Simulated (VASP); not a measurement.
Write the native input for VASP 6.6.1 that does the following.

```
Task                   : single point
Functional             : PBE
Dispersion             : D3(BJ)
Potentials or basis    : VASP PAW PBE potentials, release 64 (B, N)
Cutoff                 : 520 eV
k mesh                 : 12 × 12 × 1
Occupations            : gaussian, width 0.05 eV
Spin                   : no spin polarisation
Dipole correction      : yes
Further INCAR settings : ALGO = Normal; EDIFF = 1e-06; NBANDS = 16; NELMDL = -8
```

The structure of BN lies in POSCAR:

```
BN
1.0
    2.5081782805      0.0000000000      0.0000000000
   -1.2540891402      2.1721461081      0.0000000000
    0.0000000000      0.0000000000     17.5000000000
B N
2 2
Direct
    0.3333333333      0.6666666667      0.2571428571
    0.8333333333      0.1666666667      0.4428571429
    0.6666666667      0.3333333333      0.2571428571
    0.5000000000      0.5000000000      0.4428571429
```

This cell differs from its parent crystal: layers slid over each other.

These files were run (other wordings do the same):

INCAR

```
SYSTEM = BN
PREC = Accurate
ENCUT = 520
EDIFF = 1E-6
ISMEAR = 0
SIGMA = 0.05
LREAL = .False.
LASPH = .True.
NELM = 120
ALGO = Normal
ISIF = 2
LWAVE = .False.
LCHARG = .False.
LDIPOL = .True.
IDIPOL = 3
DIPOL = 0.5 0.5 0.350
GGA = PE
IVDW = 12
NBANDS = 16
GGA_COMPAT = .False.
NELMDL = -8
```

KPOINTS

```
regular mesh
0
Gamma
  12 12 1
  0 0 0
```

Potentials or basis: VASP PAW PBE potentials, release 64 (B, N).

The run is started by

```sh
$ cat potpaw_PBE.64/B/POTCAR potpaw_PBE.64/N/POTCAR > POTCAR
$ mpirun -np 1 vasp_std > vasp.out
```

It gave:

```yaml
Largest_force: 0.079 eV/Å
Band_gap_on_the_k_mesh: 4.03 eV (least direct gap 4.27 eV)
Dispersion_energy_per_atom: -0.108 eV
```

Caveat: the cell differs from its parent crystal (layers slid over each other).

Run time: 2.1 min on 1 thread of Intel Xeon 8481C, with other jobs on the host, peak memory 0.25 GiB.
